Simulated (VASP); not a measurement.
# CdC2 (I4/mmm) in VASP: further runs

The runs below take CdC2 through single point, with PBEsol.

Everything below comes from runs of VASP 6.6.1. Logs are shortened: lines on timing, memory, paths and dates and some standing lists are left out, and cuts for length are marked.

## 1. The cell of the first run

Symmetry: I4/mmm, No. 139, tetragonal system. The conventional cell has a = 3.555 Å, b = 3.555 Å, c = 5.529 Å, α = 90.00°, β = 90.00°, γ = 90.00°. Within 2.8 Å of Cd (site symmetry 4/mmm) lie 10 C at 2.14 to 2.59 Å. Within 1.7 Å of C (site symmetry 4mm) lie 1 C at 1.25 Å.

## 2. Single point, PBEsol

Contents of INCAR:

```
SYSTEM = CdC2
PREC = Accurate ; ENCUT = 520
EDIFF = 1E-7 ; ISMEAR = 0
SIGMA = 0.01 ; LREAL = .False.
LASPH = .True. ; NELM = 100
ALGO = Normal ; ISIF = 2
LWAVE = .False. ; LCHARG = .True.
GGA = PS ; LELF = .True.
LVHAR = .True. ; NBANDS = 17
```

Contents of KPOINTS:

```
regular mesh
0
Gamma
  8 8 8
  0 0 0
```

Contents of POSCAR:

```
CdC2
1.0
   -1.7772909251      1.7772909251      2.7644528323
    1.7772909251     -1.7772909251      2.7644528323
    1.7772909251      1.7772909251     -2.7644528323
Cd C
1 2
Direct
    0.0000000000      0.0000000000      0.0000000000
    0.6128279673      0.6128279673      0.0000000000
    0.3871720327      0.3871720327      0.0000000000
```

Potentials or basis: VASP PAW PBE potentials, release 64 (Cd, C).

Started as:

```console
> cat potpaw_PBE.64/Cd/POTCAR potpaw_PBE.64/C/POTCAR > POTCAR
> mpirun -np 1 vasp_std > vasp.out
```

OUTCAR:

```text
SYSTEM = CdC2
   PREC = Accurate
   ENCUT = 520
   EDIFF = 1E-7
   ISMEAR = 0
   LREAL = .False.
   LASPH = .True.
   NELM = 100
   ISIF = 2
   GGA = PS

 ion  position               nearest neighbor table
   1  0.000  0.000  0.000-   2 2.14   3 2.14   2 2.59   3 2.59   2 2.59   2 2.59   2 2.59   3 2.59
                             3 2.59   3 2.59
   2  0.613  0.613  0.000-   3 1.25   1 2.14   1 2.59   1 2.59   1 2.59   1 2.59
   3  0.387  0.387  0.000-   2 1.25   1 2.14   1 2.59   1 2.59   1 2.59   1 2.59

  LATTYP: Found a body centered tetragonal cell.
 ALAT       =     3.5545818502
 C/A-ratio  =     1.5554306801

  Lattice vectors:

 A1 = (  -1.7772909251,   1.7772909251,   2.7644528323)
 A2 = (   1.7772909251,  -1.7772909251,   2.7644528323)
 A3 = (   1.7772909251,   1.7772909251,  -2.7644528323)

Analysis of symmetry for initial positions (statically):
=====================================================================
 Subroutine PRICEL returns:
 Original cell was already a primitive cell.

 Routine SETGRP: Setting up the symmetry group for a
 body centered tetragonal supercell.

 Subroutine GETGRP returns: Found 16 space group operations
 (whereof 16 operations were pure point group operations)
 out of a pool of 16 trial point group operations.

The static configuration has the point symmetry D_4h.

Analysis of symmetry for dynamics (positions and initial velocities):
=====================================================================
 Subroutine PRICEL returns:
 Original cell was already a primitive cell.

 Routine SETGRP: Setting up the symmetry group for a
 body centered tetragonal supercell.

 Subroutine GETGRP returns: Found 16 space group operations
 (whereof 16 operations were pure point group operations)
 out of a pool of 16 trial point group operations.

The dynamic configuration has the point symmetry D_4h.

 Subroutine INISYM returns: Found 16 space group operations
 (whereof 16 operations are pure point group operations),
 and found     1 'primitive' translations

----------------------------------------------------------------------------------------

                                     Primitive cell

  volume of cell :      34.9290

  direct lattice vectors                    reciprocal lattice vectors
    -1.777290925  1.777290925  2.764452832     0.000000000  0.281327043  0.180867618
     1.777290925 -1.777290925  2.764452832     0.281327043  0.000000000  0.180867618
     1.777290925  1.777290925 -2.764452832     0.281327043  0.281327043  0.000000000

  length of vectors
     3.736271608  3.736271608  3.736271608     0.334451791  0.334451791  0.397856519

  position of ions in fractional coordinates (direct lattice)
     0.000000000  0.000000000  0.000000000
     0.612827967  0.612827967  0.000000000
     0.387172033  0.387172033  0.000000000

  ion indices of the primitive-cell ions
   primitive index   ion index
                 1           1
                 2           2
                 3           3

----------------------------------------------------------------------------------------

 KPOINTS: regular mesh

Automatic generation of k-mesh.
 Grid dimensions read from file:
 generate k-points for:    8    8    8

 Generating k-lattice:

  Cartesian coordinates                     Fractional coordinates (reciprocal lattice)
     0.000000000  0.035165880  0.022608452     0.125000000  0.000000000  0.000000000
     0.035165880  0.000000000  0.022608452     0.000000000  0.125000000  0.000000000
     0.035165880  0.035165880  0.000000000     0.000000000  0.000000000  0.125000000

  Length of vectors
     0.041806474  0.041806474  0.049732065

  Shift w.r.t. Gamma in fractional coordinates (k-lattice)
     0.000000000  0.000000000  0.000000000

 Subroutine IBZKPT returns following result:
 ===========================================

 Found     59 irreducible k-points:

 Following reciprocal coordinates:
            Coordinates               Weight
  0.000000  0.000000  0.000000      1.000000
  0.125000  0.000000  0.000000      8.000000
  0.250000  0.000000  0.000000      8.000000
  0.375000  0.000000  0.000000      8.000000
  0.500000  0.000000  0.000000      4.000000
  0.125000  0.125000  0.000000      8.000000
[... 16 lines left out ...]
  0.250000  0.125000  0.125000     16.000000
  0.375000  0.125000  0.125000      8.000000
 [... further k-points ...]
   k-points           NKPTS =     59   k-points in BZ     NKDIM =     59   number of bands    NBANDS=     17
   number of dos      NEDOS =    301   number of ions     NIONS =      3
   total plane-waves  NPLWV =  21952
   dimension x,y,z NGX =    28 NGY =   28 NGZ =   28
   dimension x,y,z NGXF=    56 NGYF=   56 NGZF=   56
   ions per type =               1   2
   NGX,Y,Z   is equivalent  to a cutoff of  12.46, 12.46, 12.46 a.u.
   NGXF,Y,Z  is equivalent  to a cutoff of  24.92, 24.92, 24.92 a.u.
 SYSTEM =  CdC2
   PREC   = accura    normal or accurate (medium, high low for compatibility)
   ISTART =      0    job   : 0-new  1-cont  2-samecut
   ICHARG =      2    charge: 1-file 2-atom 10-const
   ISPIN  =      1    spin polarized calculation?
   LNONCOLLINEAR =      F non collinear calculations
   LSORBIT =      F    spin-orbit coupling
   LASPH  =      T    aspherical Exc in radial PAW
   ENCUT  =  520.0 eV  38.22 Ry    6.18 a.u.   6.95  6.95  6.95*2*pi/ulx,y,z
   NELM   =    100;   NELMIN=  2; NELMDL= -5     # of ELM steps
   EDIFF  = 0.1E-06   stopping-criterion for ELM
   LREAL  =      F    real-space projection
   EDIFFG = 0.1E-05   stopping-criterion for IOM
   NSW    =      0    number of steps for IOM
   IBRION =     -1    ionic relax: 0-MD 1-quasi-New 2-CG
   NFREE  =      0    steps in history (QN), initial steepest desc. (CG)
   ISIF   =      2    stress and relaxation
   ISYM   =      2    0-nonsym 1-usesym 2-fastsym
   POTIM  = 0.5000    time-step for ionic-motion
   TEBEG  =    0.0;   TEEND  =   0.0 temperature during run
   PSTRESS=    0.0 pullay stress
   NELECT =      20.0000    total number of electrons
   NUPDOWN=      -1.0000    fix difference up-down
   EMIN   =  10.00;   EMAX   =-10.00  energy-range for DOS
   EFERMI =   0.00;   METHOD = LEGACY
   ISMEAR =     0;   SIGMA  =   0.01  broadening in eV -4-tet -1-fermi 0-gaus
   EFERMI_NEDOS =   21; number of points for ismear=-14 and -15
   IALGO  =     38    algorithm
   IMIX   =      4    mixing-type and parameters
     AMIX     =   0.40;   BMIX     =  1.00
     AMIX_MAG =   1.60;   BMIX_MAG =  1.00
  volume/ion in A,a.u.               =      11.64        78.57
  Fermi-wavevector in a.u.,A,eV,Ry     =   1.359428  2.568946 25.144158  1.848043
  Thomas-Fermi vector in A             =   2.486176
   LORBIT       =      0    0 simple, 1 ext, 2 COOP (PROOUT), +10 PAW based schemes
   GGA     = PS    functional components
   LHFCALC =     F    Hartree Fock is set to
   AEXX    =    0.0000 exact exchange contribution
   IVDW    =     0    specifies the selected vdW correction
   LEPSILON=     F    determine dielectric tensor
   LRPA    =     F    only Hartree local field effects (RPA)
 non-spin polarized calculation
 Gauss-broadening in eV      SIGMA  =   0.01
  energy-cutoff  :      520.00
  volume of cell :       34.93
 maximum number of plane-waves:       966
   NGX = 13   NGY = 13   NGZ = 13

 number of electron      19.9999999 magnetization

 Free energy of the ion-electron system (eV)
  ---------------------------------------------------
  ext. energy  EPLUGINS =         0.00000000
  ---------------------------------------------------
  free energy    TOTEN  =       -16.50003376 eV

  energy without entropy =      -16.50003376  energy(sigma->0) =      -16.50003376

 E-fermi :   3.8939     XC(G=0): -11.7029

 val. band max:        3.8421588900   @ k =  -0.2500   0.3750   0.2500
 cond. band min:       5.7493865495   @ k =   0.5000   0.5000   0.0000
 fundamental gap:      1.9072276595
 Fermi energy:         3.8938572180

 k-point     1 :       0.0000    0.0000    0.0000
  band No.  band energies     occupation
      1     -11.8776      2.00000
      2      -5.3693      2.00000
      3      -4.4440      2.00000
      4      -4.4440      2.00000
      5      -4.3984      2.00000
      6      -4.1743      2.00000
[... 9 lines left out ...]
     16      15.3026      0.00000
     17      15.7790      0.00000

 k-point     2 :       0.1250    0.0000    0.0000
  band No.  band energies     occupation
      1     -11.7515      2.00000
      2      -5.4170      2.00000
      3      -4.4867      2.00000
      4      -4.4241      2.00000
      5      -4.3753      2.00000
      6      -4.2470      2.00000
[... 9 lines left out ...]
     16      14.9677      0.00000
     17      14.9778      0.00000

 k-point     3 :       0.2500    0.0000    0.0000
  band No.  band energies     occupation
      1     -11.4191      2.00000
      2      -5.5963      2.00000
      3      -4.6259      2.00000
      4      -4.5663      2.00000
      5      -4.2789      2.00000
      6      -4.2100      2.00000
[... 9 lines left out ...]
     16      15.0887      0.00000
     17      16.5519      0.00000

 k-point     4 :       0.3750    0.0000    0.0000
  band No.  band energies     occupation
      1     -11.0330      2.00000
      2      -5.8744      2.00000
      3      -4.8566      2.00000
      4      -4.7693      2.00000
      5      -4.1292      2.00000
      6      -4.0857      2.00000
[... 9 lines left out ...]
     16      15.8500      0.00000
     17      18.2360      0.00000

 k-point     5 :       0.5000    0.0000    0.0000
  band No.  band energies     occupation
      1     -10.8507      2.00000
      2      -6.0286      2.00000
      3      -4.9749      2.00000
      4      -4.8507      2.00000
      5      -4.0539      2.00000
      6      -4.0301      2.00000
[... 9 lines left out ...]
     16      16.1509      0.00000
     17      19.0844      0.00000

 k-point     6 :       0.1250    0.1250    0.0000
  band No.  band energies     occupation
      1     -11.5716      2.00000
      2      -5.5975      2.00000
      3      -4.5043      2.00000
      4      -4.5027      2.00000
      5      -4.3309      2.00000
      6      -4.2018      2.00000
[... 9 lines left out ...]
     16      15.6192      0.00000
     17      15.8910      0.00000

 k-point     7 :       0.2500    0.1250    0.0000
  band No.  band energies     occupation
      1     -11.2394      2.00000
      2      -5.8049      2.00000
      3      -4.7150      2.00000
      4      -4.5708      2.00000
      5      -4.2239      2.00000
      6      -4.0833      2.00000
[... 9 lines left out ...]
     16      16.2457      0.00000
     17      17.3829      0.00000

 k-point     8 :       0.3750    0.1250    0.0000
  band No.  band energies     occupation
      1     -10.9314      2.00000
      2      -5.9471      2.00000
      3      -4.8643      2.00000
      4      -4.6897      2.00000
      5      -4.0957      2.00000
      6      -4.0306      2.00000
[... 9 lines left out ...]
     16      16.5533      0.00000
     17      18.6171      0.00000
[... 203 lines left out ...]
      1     -10.9446      2.00000
      2      -5.0636      2.00000
      3      -4.7800      2.00000
      4      -4.1515      2.00000
      5      -3.9446      2.00000
      6      -3.8083      2.00000
[... 9 lines left out ...]
     16      16.8103      0.00000
     17      20.1766      0.00000

 k-point    20 :      -0.3750    0.3750    0.0000
  band No.  band energies     occupation
      1     -11.0357      2.00000
      2      -4.9669      2.00000
      3      -4.7688      2.00000
      4      -4.2452      2.00000
      5      -4.1224      2.00000
      6      -3.9847      2.00000
[... 9 lines left out ...]
     16      16.3926      0.00000
     17      20.1327      0.00000

 k-point    21 :       0.5000    0.5000    0.0000
  band No.  band energies     occupation
      1     -10.9580      2.00000
      2      -4.8978      2.00000
      3      -4.8244      2.00000
      4      -3.9705      2.00000
      5      -3.8657      2.00000
      6      -3.5474      2.00000
[... 9 lines left out ...]
     16      16.3224      0.00000
     17      20.1964      0.00000

 k-point    22 :       0.1250    0.1250    0.1250
  band No.  band energies     occupation
      1     -11.2210      2.00000
      2      -5.5173      2.00000
      3      -4.7476      2.00000
      4      -4.6182      2.00000
      5      -4.1877      2.00000
      6      -4.0978      2.00000
[... 9 lines left out ...]
     16      16.7255      0.00000
     17      17.6011      0.00000

 k-point    23 :       0.2500    0.1250    0.1250
  band No.  band energies     occupation
      1     -10.9739      2.00000
      2      -5.7187      2.00000
      3      -4.7561      2.00000
      4      -4.6347      2.00000
      5      -4.0861      2.00000
      6      -3.9796      2.00000
[... 9 lines left out ...]
     16      17.6926      0.00000
     17      18.7184      0.00000

 k-point    24 :       0.3750    0.1250    0.1250
  band No.  band energies     occupation
      1     -10.8658      2.00000
      2      -5.8066      2.00000
      3      -4.7172      2.00000
      4      -4.6367      2.00000
      5      -4.0181      2.00000
      6      -3.9878      2.00000
[... 9 lines left out ...]
     16      17.9622      0.00000
     17      18.7774      0.00000

 [... further k-points ...]

------------------------ aborting loop because EDIFF is reached ----------------------------------------

  FORCE on cell =-STRESS in cart. coord.  units (eV):
  Direction    XX          YY          ZZ          XY          YZ          ZX
  --------------------------------------------------------------------------------------
  -------------------------------------------------------------------------------------
  Total        4.9686524      4.9686524      5.3447554      0.0000000     -0.0000000      0.0000000
  in kB      227.9097853    227.9097853    245.1614595      0.0000000     -0.0000000      0.0000000
  external PRESSURE =     233.6603433 kB  Pullay stress =       0.0000000 kB

 VOLUME and BASIS-vectors are now :
 -----------------------------------------------------------------------------
  energy-cutoff  :      520.00
  volume of cell :       34.93
      direct lattice vectors                 reciprocal lattice vectors
    -1.777290925  1.777290925  2.764452832     0.000000000  0.281327043  0.180867618
     1.777290925 -1.777290925  2.764452832     0.281327043  0.000000000  0.180867618
     1.777290925  1.777290925 -2.764452832     0.281327043  0.281327043  0.000000000

 POSITION                                       TOTAL-FORCE (eV/Angst)
 -----------------------------------------------------------------------------------
      0.00000      0.00000      0.00000        -0.000000     -0.000000      0.000000
      0.00000      0.00000      3.38827        -0.000000     -0.000000      0.074800
      0.00000      0.00000      2.14064         0.000000      0.000000     -0.074800
 -----------------------------------------------------------------------------------
    total drift:                                0.000000      0.000000     -0.000000

  FREE ENERGIE OF THE ION-ELECTRON SYSTEM (eV)
  ---------------------------------------------------
  free  energy   TOTEN  =       -16.5000337578 eV

  energy  without entropy=      -16.5000337578  energy(sigma->0) =      -16.50003376
```

Wall time 31 s (1 thread of Oxide Virtual Turin-like, shared host); peak memory 0.14 GiB.

What came out:

- Free energy: -16.5000 eV
- Pressure: 23.4 GPa
- Largest force: 0.075 eV/Å
- Band gap on the k mesh: 1.91 eV, indirect (least direct gap 2.87 eV)

Forces on the atoms (eV/Å):
```
Cd   0.000  0.000  0.000
C    0.000  0.000  0.075
C    0.000  0.000 -0.075
```

Stress tensor (GPa, compression positive):
```
22.79  0.00  0.00
 0.00 22.79  0.00
 0.00  0.00 24.52
```

Levels at points of the mesh, in eV from the valence-band top:
| k point | band 6 | band 7 | band 8 | band 9 | band 10 | band 11 | band 12 | band 13 | band 14 | band 15 |
| --- | --- | --- | --- | --- | --- | --- | --- | --- | --- | --- |
| (0.00, 0.00, 0.00) | -8.02 | -4.95 | -3.75 | -2.55 | -2.55 | 3.77 | 3.77 | 7.02 | 9.39 | 10.32 |
| (0.50, 0.00, 0.00) | -7.87 | -6.38 | -4.08 | -1.69 | -1.56 | 3.05 | 3.65 | 6.12 | 6.63 | 10.19 |
| (0.50, 0.50, 0.00) | -7.39 | -6.41 | -5.75 | -3.79 | -3.28 | 1.91 | 5.81 | 6.43 | 9.39 | 9.56 |
| (0.50, 0.50, 0.50) | -7.78 | -7.78 | -4.27 | -4.27 | -1.40 | 2.59 | 6.42 | 6.42 | 7.12 | 12.29 |

Caveat: the PAW data sets were made with another functional, which shifts forces and pressure a little.

## 3. Single point, PBEsol

This run uses another cell than the first one, of 14.55 Å³/atom, 1.249 times its volume.

Contents of INCAR:

```
SYSTEM = CdC2
ALGO     = Normal         ! electronic algorithm
EDIFF    = 1E-6           ! SCF threshold, eV
ENCUT    = 520            ! plane-wave cutoff, eV
GGA      = PS             ! functional
ISIF     = 2              ! what is computed and relaxed
ISMEAR   = 0              ! smearing method
LASPH    = .True.         ! aspherical terms in the spheres
LCHARG   = .True.         ! write CHGCAR
LELF     = .True.         ! ELF
LREAL    = .False.        ! projectors in reciprocal space
LVHAR    = .True.       
LWAVE    = .False.        ! write WAVECAR
NBANDS   = 17             ! bands
NELM     = 60             ! most SCF steps
PREC     = Accurate       ! precision mode
SIGMA    = 0.01           ! smearing width, eV
```

Contents of KPOINTS:

```
k-points
0
Gamma
  8 8 8
  0 0 0
```

Contents of POSCAR:

```
CdC2
1.0
   -2.0000436685      2.0000436685      2.7275273229
    2.0000436685     -2.0000436685      2.7275273229
    2.0000436685      2.0000436685     -2.7275273229
Cd C
1 2
Direct
    0.0000000000      0.0000000000      0.0000000000
    0.6141708895      0.6141708895      0.0000000000
    0.3858291105      0.3858291105      0.0000000000
```

Potentials or basis: VASP PAW PBE potentials, release 64 (Cd, C).

Started as:

```console
> cat potpaw_PBE.64/Cd/POTCAR potpaw_PBE.64/C/POTCAR > POTCAR
> mpirun -np 1 vasp_std > vasp.out
```

Wall time 51 s (1 thread of Oxide Virtual Turin-like, shared host); peak memory 0.16 GiB.

The run converged. Its results:

```yaml
Free_energy: -17.0845 eV
Pressure: 3.8 GPa
Largest_force: 0.038 eV/Å
Band_gap_on_the_k_mesh: 3.26 eV, indirect (least direct gap 3.83 eV)
```

Forces on the atoms (eV/Å):
```
Cd   0.000  0.000  0.000
C    0.000  0.000  0.038
C    0.000  0.000 -0.038
```

Stress tensor (GPa, compression positive):
```
3.15 0.00 0.00
0.00 3.15 0.00
0.00 0.00 5.12
```

Levels at points of the mesh, in eV from the valence-band top:
| k point | band 6 | band 7 | band 8 | band 9 | band 10 | band 11 | band 12 | band 13 | band 14 | band 15 |
| --- | --- | --- | --- | --- | --- | --- | --- | --- | --- | --- |
| (0.00, 0.00, 0.00) | -7.19 | -4.17 | -3.62 | -1.39 | -1.39 | 4.70 | 4.70 | 6.94 | 9.93 | 9.93 |
| (0.50, 0.00, 0.00) | -7.08 | -5.09 | -2.82 | -1.26 | -0.93 | 3.26 | 4.12 | 6.00 | 7.33 | 10.03 |
| (0.50, 0.50, 0.00) | -6.97 | -4.85 | -4.36 | -2.68 | -1.91 | 3.30 | 6.43 | 7.24 | 7.97 | 8.12 |
| (0.50, 0.50, 0.50) | -7.08 | -6.39 | -2.98 | -2.98 | -1.59 | 3.87 | 7.04 | 7.04 | 7.05 | 10.30 |

Caveat: the PAW data sets were made with another functional, which shifts forces and pressure a little. As with any semilocal functional, this PBEsol gap is likely too small.
